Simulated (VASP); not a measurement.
# SnO2 (R-3m) in VASP: a series of runs

Runs on SnO2. Level: PBE+D3(BJ). Tasks: single point, relaxation of cell and atoms.

Program: VASP 6.6.1. These are calculated values, not measurements. Logs are shortened: lines on timing, memory, paths and dates and some standing lists are left out, and cuts for length are marked.

## Step 1: The cell of the first run

The structure is trigonal, space group R-3m (No. 166). Conventional cell: a = 3.238 Å, b = 3.238 Å, c = 12.877 Å, α = 90.00°, β = 90.00°, γ = 120.00°. Within 2.8 Å of Sn (site symmetry -3m) lie 6 O at 2.12 Å. O (site symmetry 3m) has 3 Sn at 2.12 Å and 3 O at 2.72 Å within 2.8 Å.

## Step 2: Single point, PBE+D3(BJ)

Input file INCAR:

```
SYSTEM = SnO2
  PREC = Accurate
  ENCUT = 520
  EDIFF = 1E-6
  ISMEAR = 0
  SIGMA = 0.02
  LREAL = .False.
  LASPH = .True.
  NELM = 60
  ALGO = Normal
  ISIF = 2
  LWAVE = .False.
  LCHARG = .False.
  GGA = PE
  IVDW = 12
  NBANDS = 20
```

Input file KPOINTS:

```
regular mesh
0
Gamma
  12 12 12
  0 0 0
```

Input file POSCAR:

```
SnO2
1.0
    1.6188248130      0.9346289416      4.2923370236
   -1.6188248130      0.9346289416      4.2923370236
    0.0000000000     -1.8692578831      4.2923370236
Sn O
1 2
Direct
    0.5000000000      0.5000000000      0.5000000000
    0.2436146560      0.2436146560      0.2436146560
    0.7563853440      0.7563853440      0.7563853440
```

Potentials or basis: VASP PAW PBE potentials, release 64 (Sn_d, O).

Launch:

```bash
$ cat potpaw_PBE.64/Sn_d/POTCAR potpaw_PBE.64/O/POTCAR > POTCAR
$ mpirun -np 1 vasp_std > vasp.out
```

OUTCAR:

```text
SYSTEM = SnO2
   PREC = Accurate
   ENCUT = 520
   EDIFF = 1E-6
   ISMEAR = 0
   LREAL = .False.
   LASPH = .True.
   NELM = 60
   ISIF = 2
   GGA = PE
   IVDW = 12
 IVDW          = 12

 ion  position               nearest neighbor table
   1  0.500  0.500  0.500-   2 2.12   2 2.12   3 2.12   3 2.12   2 2.12   3 2.12
   2  0.244  0.244  0.244-   1 2.12   1 2.12   1 2.12
   3  0.756  0.756  0.756-   1 2.12   1 2.12   1 2.12

  LATTYP: Found a trigonal (rhomboedric) cell.
 ALAT       =     4.6816965042
 COS(alpha) =     0.7608759887

  Lattice vectors:

 A1 = (   1.6188248130,   0.9346289416,   4.2923370236)
 A2 = (  -1.6188248130,   0.9346289416,   4.2923370236)
 A3 = (   0.0000000000,  -1.8692578831,   4.2923370236)

Analysis of symmetry for initial positions (statically):
=====================================================================
 Subroutine PRICEL returns:
 Original cell was already a primitive cell.

 Routine SETGRP: Setting up the symmetry group for a
 trigonal (rhombohedral) supercell.

 Subroutine GETGRP returns: Found 12 space group operations
 (whereof 12 operations were pure point group operations)
 out of a pool of 12 trial point group operations.

The static configuration has the point symmetry D_3d.

Analysis of symmetry for dynamics (positions and initial velocities):
=====================================================================
 Subroutine PRICEL returns:
 Original cell was already a primitive cell.

 Routine SETGRP: Setting up the symmetry group for a
 trigonal (rhombohedral) supercell.

 Subroutine GETGRP returns: Found 12 space group operations
 (whereof 12 operations were pure point group operations)
 out of a pool of 12 trial point group operations.

The dynamic configuration has the point symmetry D_3d.

 Subroutine INISYM returns: Found 12 space group operations
 (whereof 12 operations are pure point group operations),
 and found     1 'primitive' translations

----------------------------------------------------------------------------------------

                                     Primitive cell

  volume of cell :      38.9658

  direct lattice vectors                    reciprocal lattice vectors
     1.618824813  0.934628942  4.292337024     0.308866034  0.178323888  0.077657773
    -1.618824813  0.934628942  4.292337024    -0.308866034  0.178323888  0.077657773
     0.000000000 -1.869257883  4.292337024     0.000000000 -0.356647776  0.077657773

  length of vectors
     4.681696504  4.681696504  4.681696504     0.365004611  0.365004611  0.365004611

  position of ions in fractional coordinates (direct lattice)
     0.500000000  0.500000000  0.500000000
     0.243614656  0.243614656  0.243614656
     0.756385344  0.756385344  0.756385344

  ion indices of the primitive-cell ions
   primitive index   ion index
                 1           1
                 2           2
                 3           3

----------------------------------------------------------------------------------------

 KPOINTS: regular mesh

Automatic generation of k-mesh.
 Grid dimensions read from file:
 generate k-points for:   12   12   12

 Generating k-lattice:

  Cartesian coordinates                     Fractional coordinates (reciprocal lattice)
     0.025738836  0.014860324  0.006471481     0.083333333  0.000000000  0.000000000
    -0.025738836  0.014860324  0.006471481     0.000000000  0.083333333  0.000000000
     0.000000000 -0.029720648  0.006471481    -0.000000000 -0.000000000  0.083333333

  Length of vectors
     0.030417051  0.030417051  0.030417051

  Shift w.r.t. Gamma in fractional coordinates (k-lattice)
     0.000000000  0.000000000  0.000000000

 Subroutine IBZKPT returns following result:
 ===========================================

 Found    189 irreducible k-points:

 Following reciprocal coordinates:
            Coordinates               Weight
  0.000000  0.000000  0.000000      1.000000
  0.083333  0.000000  0.000000      6.000000
  0.166667 -0.000000  0.000000      6.000000
  0.250000 -0.000000 -0.000000      6.000000
  0.333333 -0.000000  0.000000      6.000000
  0.416667  0.000000  0.000000      6.000000
[... 16 lines left out ...]
  0.500000  0.166667  0.000000     12.000000
 -0.416667  0.166667  0.000000     12.000000
 [... further k-points ...]
   k-points           NKPTS =    189   k-points in BZ     NKDIM =    189   number of bands    NBANDS=     20
   number of dos      NEDOS =    301   number of ions     NIONS =      3
   total plane-waves  NPLWV =  46656
   dimension x,y,z NGX =    36 NGY =   36 NGZ =   36
   dimension x,y,z NGXF=    72 NGYF=   72 NGZF=   72
   ions per type =               1   2
   NGX,Y,Z   is equivalent  to a cutoff of  12.78, 12.78, 12.78 a.u.
   NGXF,Y,Z  is equivalent  to a cutoff of  25.57, 25.57, 25.57 a.u.
 SYSTEM =  SnO2
   PREC   = accura    normal or accurate (medium, high low for compatibility)
   ISTART =      0    job   : 0-new  1-cont  2-samecut
   ICHARG =      2    charge: 1-file 2-atom 10-const
   ISPIN  =      1    spin polarized calculation?
   LNONCOLLINEAR =      F non collinear calculations
   LSORBIT =      F    spin-orbit coupling
   LASPH  =      T    aspherical Exc in radial PAW
   ENCUT  =  520.0 eV  38.22 Ry    6.18 a.u.   8.70  8.70  8.70*2*pi/ulx,y,z
   NELM   =     60;   NELMIN=  2; NELMDL= -5     # of ELM steps
   EDIFF  = 0.1E-05   stopping-criterion for ELM
   LREAL  =      F    real-space projection
   EDIFFG = 0.1E-04   stopping-criterion for IOM
   NSW    =      0    number of steps for IOM
   IBRION =     -1    ionic relax: 0-MD 1-quasi-New 2-CG
   NFREE  =      0    steps in history (QN), initial steepest desc. (CG)
   ISIF   =      2    stress and relaxation
   ISYM   =      2    0-nonsym 1-usesym 2-fastsym
   POTIM  = 0.5000    time-step for ionic-motion
   TEBEG  =    0.0;   TEEND  =   0.0 temperature during run
   PSTRESS=    0.0 pullay stress
   NELECT =      26.0000    total number of electrons
   NUPDOWN=      -1.0000    fix difference up-down
   EMIN   =  10.00;   EMAX   =-10.00  energy-range for DOS
   EFERMI =   0.00;   METHOD = LEGACY
   ISMEAR =     0;   SIGMA  =   0.02  broadening in eV -4-tet -1-fermi 0-gaus
   EFERMI_NEDOS =   21; number of points for ismear=-14 and -15
   IALGO  =     38    algorithm
   IMIX   =      4    mixing-type and parameters
     AMIX     =   0.40;   BMIX     =  1.00
     AMIX_MAG =   1.60;   BMIX_MAG =  1.00
  volume/ion in A,a.u.               =      12.99        87.65
  Fermi-wavevector in a.u.,A,eV,Ry     =   1.430555  2.703357 27.844155  2.046488
  Thomas-Fermi vector in A             =   2.550388
   LORBIT       =      0    0 simple, 1 ext, 2 COOP (PROOUT), +10 PAW based schemes
   GGA     = PE    functional components
   LHFCALC =     F    Hartree Fock is set to
   AEXX    =    0.0000 exact exchange contribution
   IVDW    =    12    specifies the selected vdW correction
   LEPSILON=     F    determine dielectric tensor
   LRPA    =     F    only Hartree local field effects (RPA)
 non-spin polarized calculation
 Gauss-broadening in eV      SIGMA  =   0.02
  energy-cutoff  :      520.00
  volume of cell :       38.97
 maximum number of plane-waves:      1064
   NGX = 17   NGY = 17   NGZ = 17

 number of electron      26.0000002 magnetization

 Free energy of the ion-electron system (eV)
  ---------------------------------------------------
  ext. energy  EPLUGINS =         0.00000000
  ---------------------------------------------------
  free energy    TOTEN  =       -18.16563722 eV

  energy without entropy =      -18.16563722  energy(sigma->0) =      -18.16563722

 E-fermi :   5.0268     XC(G=0): -10.7291

 val. band max:        4.8661858204   @ k =   0.0000   0.0000   0.0000
 cond. band min:       6.4165387148   @ k =   0.0000   0.0000   0.0000
 fundamental gap:      1.5503528944
 Fermi energy:         5.0268062730

 k-point     1 :       0.0000    0.0000    0.0000
  band No.  band energies     occupation
      1     -15.3925      2.00000
      2     -15.1502      2.00000
      3     -15.1502      2.00000
      4     -14.9686      2.00000
      5     -14.9686      2.00000
      6     -13.4578      2.00000
[... 12 lines left out ...]
     19      21.6628      0.00000
     20      21.6628      0.00000

 k-point     2 :       0.0833    0.0000    0.0000
  band No.  band energies     occupation
      1     -15.3644      2.00000
      2     -15.2053      2.00000
      3     -15.1362      2.00000
      4     -14.9816      2.00000
      5     -14.9685      2.00000
      6     -13.4089      2.00000
[... 12 lines left out ...]
     19      20.4245      0.00000
     20      21.6892      0.00000

 k-point     3 :       0.1667   -0.0000    0.0000
  band No.  band energies     occupation
      1     -15.3975      2.00000
      2     -15.2509      2.00000
      3     -15.1024      2.00000
      4     -15.0041      2.00000
      5     -14.9634      2.00000
      6     -13.2526      2.00000
[... 12 lines left out ...]
     19      19.2375      0.00000
     20      21.8142      0.00000

 k-point     4 :       0.2500   -0.0000   -0.0000
  band No.  band energies     occupation
      1     -15.5942      2.00000
      2     -15.1642      2.00000
      3     -15.0734      2.00000
      4     -15.0190      2.00000
      5     -14.9382      2.00000
      6     -12.9829      2.00000
[... 12 lines left out ...]
     19      18.7500      0.00000
     20      22.1465      0.00000

 k-point     5 :       0.3333   -0.0000    0.0000
  band No.  band energies     occupation
      1     -15.7801      2.00000
      2     -15.1140      2.00000
      3     -15.0651      2.00000
      4     -14.9991      2.00000
      5     -14.8911      2.00000
      6     -12.6346      2.00000
[... 12 lines left out ...]
     19      18.6195      0.00000
     20      20.8339      0.00000
[... 353 lines left out ...]
      6     -12.7477      2.00000
[... 12 lines left out ...]
     19      18.8010      0.00000
     20      20.7119      0.00000

 k-point    22 :       0.4167    0.1667    0.0000
  band No.  band energies     occupation
      1     -15.7227      2.00000
      2     -15.2553      2.00000
      3     -15.0551      2.00000
      4     -15.0164      2.00000
      5     -14.8891      2.00000
      6     -12.3328      2.00000
[... 12 lines left out ...]
     19      19.1012      0.00000
     20      19.8894      0.00000

 k-point    23 :       0.5000    0.1667    0.0000
  band No.  band energies     occupation
      1     -15.8104      2.00000
      2     -15.2522      2.00000
      3     -15.0699      2.00000
      4     -14.9774      2.00000
      5     -14.8898      2.00000
      6     -11.9398      2.00000
[... 12 lines left out ...]
     19      19.0686      0.00000
     20      19.6973      0.00000

 k-point    24 :      -0.4167    0.1667    0.0000
  band No.  band energies     occupation
      1     -15.8409      2.00000
      2     -15.2513      2.00000
      3     -15.0758      2.00000
      4     -14.9476      2.00000
      5     -14.9049      2.00000
      6     -11.7851      2.00000
[... 12 lines left out ...]
     19      18.6985      0.00000
     20      19.8731      0.00000

 [... further k-points ...]

------------------------ aborting loop because EDIFF is reached ----------------------------------------

 Edisp (eV)   -0.60280

 E8    (eV) :    -0.2397

  FORCE on cell =-STRESS in cart. coord.  units (eV):
  Direction    XX          YY          ZZ          XY          YZ          ZX
  --------------------------------------------------------------------------------------
  -------------------------------------------------------------------------------------
  Total       0.20016     0.20016     0.04130     0.00000     0.00000     0.00000
  in kB       8.22988     8.22988     1.69820     0.00000     0.00000     0.00000
  external pressure =        6.05 kB  Pullay stress =        0.00 kB

 VOLUME and BASIS-vectors are now :
 -----------------------------------------------------------------------------
  energy-cutoff  :      520.00
  volume of cell :       38.97
      direct lattice vectors                 reciprocal lattice vectors
     1.618824813  0.934628942  4.292337024     0.308866034  0.178323888  0.077657773
    -1.618824813  0.934628942  4.292337024    -0.308866034  0.178323888  0.077657773
     0.000000000 -1.869257883  4.292337024     0.000000000 -0.356647776  0.077657773

 POSITION                                       TOTAL-FORCE (eV/Angst)
 -----------------------------------------------------------------------------------
      0.00000      0.00000      6.43851         0.000000     -0.000000     -0.000000
      0.00000      0.00000      3.13703         0.000000      0.000000      0.050395
      0.00000      0.00000      9.73998         0.000000     -0.000000     -0.050395
 -----------------------------------------------------------------------------------
    total drift:                               -0.000000     -0.000000      0.000000

  FREE ENERGIE OF THE ION-ELECTRON SYSTEM (eV)
  ---------------------------------------------------
  free  energy   TOTEN  =       -18.7684372206 eV

  energy  without entropy=      -18.7684372206  energy(sigma->0) =      -18.76843722
```

Run time: 93 s. Hardware: 1 thread of Intel Xeon 6975P-C (Granite Rapids), shared host; peak memory 0.29 GiB.

What came out:

```yaml
Free_energy: -18.7684 eV
Pressure: 0.6 GPa
Largest_force: 0.050 eV/Å
Band_gap_on_the_k_mesh: 1.55 eV
Dispersion_energy_per_atom: -0.201 eV
```

Forces on the atoms (eV/Å):
```
Sn   0.000  0.000  0.000
O    0.000  0.000  0.050
O    0.000  0.000 -0.050
```

Stress tensor (GPa, compression positive):
```
0.82 0.00 0.00
0.00 0.82 0.00
0.00 0.00 0.17
```

Caveat: spin-orbit coupling is left out, which moves the levels of the heavy elements. A k mesh can miss the band edges.

## Step 3: Relaxation of cell and atoms, PBE+D3(BJ)

Input file INCAR:

```
SYSTEM = SnO2
PREC = Accurate ; ENCUT = 600
EDIFF = 1E-7 ; ISMEAR = 0
SIGMA = 0.02 ; LREAL = .FALSE.
LASPH = .TRUE. ; NELM = 100
ALGO = Normal ; ISIF = 3
LWAVE = .FALSE. ; LCHARG = .FALSE.
GGA = PE ; IVDW = 12
IBRION = 2 ; NSW = 100
EDIFFG = -0.005
```

Input file KPOINTS:

```
Automatic mesh
0
G
  12 12 12
  0 0 0
```

POSCAR is that of step 2.

Potentials or basis: VASP PAW PBE potentials, release 64 (Sn_d, O).

Launch:

```bash
$ cat potpaw_PBE.64/Sn_d/POTCAR potpaw_PBE.64/O/POTCAR > POTCAR
$ mpirun -np 1 vasp_std > vasp.out
```

Wall time 14 min (1 thread of Intel Xeon 6975P-C (Granite Rapids), shared host); peak memory 0.36 GiB.

Results (log left out):

```
Free energy                           : -18.7736 eV
Relaxed volume                        : 12.89 Å³/atom
Relaxed cell                          : a = 4.636 Å, b = 4.636 Å, c = 4.636 Å, α = 40.97°, β = 40.97°, γ = 40.97°
Space group after relaxing (to 0.1 Å) : R-3m (No. 166)
Energy gained by relaxing             : 0.3 meV/atom
Ionic steps                           : 10
Pressure after relaxing               : 0.0 GPa
Band gap on the k mesh                : 1.45 eV
Dispersion energy per atom            : -0.203 eV
```

Step by step:
```csv
step,energy change (eV),largest force (eV/Å),pressure (GPa),volume (Å³)
1,0.0000,0.0493,0.45,38.97
2,0.0001,0.0342,-0.76,39.17
3,-0.0003,0.0098,-0.12,39.06
4,-0.0003,0.0109,-0.11,39.03
5,-0.0006,0.0145,-0.07,38.93
6,-0.0008,0.0213,0.00,38.73
7,-0.0008,0.0154,-0.10,38.68
8,-0.0008,0.0023,-0.06,38.69
9,-0.0008,0.0097,0.25,38.62
10,-0.0008,0.0003,0.01,38.68
```

Final structure:
```
Sn O
1.0
     1.62255    0.93678    4.24103
    -1.62255    0.93678    4.24103
     0.00000   -1.87355    4.24103
Sn O
1 2
Cartesian
  0.0000 0.0000 6.3616
  0.0000 0.0000 3.1092
  0.0000 0.0000 9.6139
```

Levels at points of the mesh, in eV from the valence-band top:
| k point | band 10 | band 11 | band 12 | band 13 | band 14 | band 15 | band 16 | band 17 |
| --- | --- | --- | --- | --- | --- | --- | --- | --- |
| (0.00, 0.00, 0.00) | -1.52 | -1.31 | -1.31 | 0.00 | 1.45 | 5.36 | 10.53 | 10.53 |
| (0.50, 0.00, 0.00) | -3.22 | -1.97 | -1.14 | -1.02 | 5.22 | 7.80 | 9.76 | 12.45 |
| (0.50, 0.50, 0.00) | -3.53 | -1.11 | -0.60 | -0.07 | 4.68 | 6.64 | 10.77 | 11.01 |
| (0.50, 0.50, 0.50) | -1.75 | -1.75 | -1.13 | -1.13 | 3.47 | 5.72 | 11.01 | 11.01 |

Caveat: spin-orbit coupling is left out, which moves the levels of the heavy elements. A k mesh can miss the band edges.
